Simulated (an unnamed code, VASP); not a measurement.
**Pd3ICl: VASP beside the unnamed code**

```
Pd I Cl
1.0
     5.06404    0.00000    0.00000
     0.00000    5.06404    0.00000
     0.00000    0.00000    5.06404
Pd I Cl
3 1 1
Direct
  0.50000 0.50000 0.00000
  0.00000 0.50000 0.50000
  0.50000 0.00000 0.50000
  0.50000 0.50000 0.50000
  0.00000 0.00000 0.00000
```

Change from the starting cell: species swapped into the NdCoO3 type (Pm-3m, No. 221).

Alike in both runs: task relaxation of cell and atoms; functional PBE; k mesh 8 × 8 × 8; occupations gaussian, width 0.1 eV; no spin polarisation.

|  | VASP | unnamed code |
| --- | --- | --- |
| version | VASP 6.6.1 | unnamed code |
| potentials or method | VASP PAW PBE potentials, release 64 (Pd, I, Cl) | scalar-relativistic, plane waves, PAW |
| plane-wave cutoff (eV) | 600 | 420 |
| valence electrons in the cell | 44 | 78 |

VASP gave:

* gap on the k mesh at the Fermi level, each at its own relaxed structure (eV): none
* relaxed volume (Å³/atom): 26.03
* relaxed length of the cell vector where the two differ most in proportion (Å): 5.068

Problem. Which values does the unnamed code return?

Solution. gap on the k mesh at the Fermi level, each at its own relaxed structure (eV): none; relaxed volume (Å³/atom): 26.07; relaxed length of the cell vector where the two differ most in proportion (Å): 5.070.

A gap of «none» marks a metal or a gap that the smearing closes. VASP's potentials hold 44 valence electrons a cell and the unnamed code's 78, so a difference there can come from the potentials and not from the codes.

Spin-orbit coupling is off throughout.

Run times:

- unnamed code: 39 s of wall time on 1 thread of an Arm Neoverse V1, started by `dft run input.yaml --threads 1 --pin off --max-ram 2048MiB --backend cpu --events-out ev --progress --plain --runs-dir out`.

Each run was timed once on a host shared with other jobs, which can slow it. The unnamed code's time covers its whole relaxation, of 3 steps. The unnamed code was a development build.
